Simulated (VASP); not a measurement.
Wanted: the native input for a VASP 6.6.1 run.

```
Task                   : single point
Functional             : PBEsol
Potentials or basis    : VASP PAW PBE potentials, release 64 (Ag)
Cutoff                 : 500 eV
k mesh                 : 16 × 16 × 16
Occupations            : gaussian, width 0.1 eV
Spin                   : no spin polarisation
Dipole correction      : no
Further INCAR settings : ALGO = Normal; EDIFF = 1e-06; NBANDS = 18
```

The structure of Ag lies in POSCAR:

```
Ag
1.0
    0.0000000000      3.0201216297      3.0201216297
    3.0201216297      0.0000000000      3.0201216297
    3.0201216297      3.0201216297      0.0000000000
Ag
2
Direct
    0.0000000000      0.0000000000      0.0000000000
    0.2500000000      0.2500000000      0.2500000000
```

This isn't the form of Ag at room conditions, which is fcc.

The input as run:

INCAR

```
PREC = Accurate ; ENCUT = 500
EDIFF = 1E-6 ; ISMEAR = 0
SIGMA = 0.1 ; LREAL = False
LASPH = True ; NELM = 120
ALGO = Normal ; ISIF = 2
LWAVE = False ; LCHARG = True
GGA = PS ; LELF = True
LVHAR = True ; NBANDS = 18
GGA_COMPAT = False
```

KPOINTS

```
regular mesh
0
Gamma
  16 16 16
```

Potentials or basis: VASP PAW PBE potentials, release 64 (Ag).

The run is started by

```sh
$ cat potpaw_PBE.64/Ag/POTCAR > POTCAR
$ mpirun -np 1 vasp_std > vasp.out
```

Results of the run:

```yaml
Pressure: -0.1 GPa
Band_gap_on_the_k_mesh: zero (bands 11 and 12 overlap by 1.30 eV)
```

Caveat: the PAW data sets were made with another functional, which shifts forces and pressure a little.

Run time: 72 s on 1 thread of Intel Xeon 8481C (shared host), peak memory 0.25 GiB.
